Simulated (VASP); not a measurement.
Crystal: InP.

```xyz
2
Lattice="0.0000 2.9450 2.9450 2.9450 0.0000 2.9450 2.9450 2.9450 0.0000" Properties=species:S:1:pos:R:3 pbc="T T T"
In    0.0000    0.0000    0.0000
P     1.4725    1.4725    1.4725
```

| Quantity | Value |
| --- | --- |
| Program | VASP 6.6.1 |
| Task | relaxation of cell and atoms |
| Functional | PBE |
| Potentials or basis | VASP PAW PBE potentials, release 64 (In_d, P) |
| Cutoff | 500 eV |
| k mesh | 8 × 8 × 8 |
| Occupations | gaussian, width 0.02 eV |
| Spin | no spin polarisation |

At the start: pressure 2.2 GPa; volume 25.54 Å³/atom.

Problem. How do energy, volume and symmetry change on relaxing?

Solution. Over 3 steps the energy falls by 6.0 meV/atom and the volume is 26.43 Å³/atom (+3.5 %); space group F-43m (No. 216, to 0.1 Å) before and after.

Step by step:
| step | energy change (eV) | largest force (eV/Å) | pressure (GPa) | volume (Å³) |
| --- | --- | --- | --- | --- |
| 1 | 0.0000 | 0.0000 | 2.21 | 51.08 |
| 2 | -0.0094 | 0.0000 | -0.93 | 53.74 |
| 3 | -0.0119 | 0.0000 | 0.01 | 52.87 |

Final structure:
```xyz
2
Lattice="0.0000 2.9789 2.9789 2.9789 0.0000 2.9789 2.9789 2.9789 0.0000" Properties=species:S:1:pos:R:3 pbc="T T T"
In    0.0000    0.0000    0.0000
P     1.4894    1.4894    1.4894
```

The PBE cell relaxation behind this (2 atoms in its input) needed 43 s of wall time on one MPI rank of Intel Xeon 8481C. Command: `mpirun -np 1 vasp_std > vasp.out`. The host was shared with other jobs, which can slow a run.
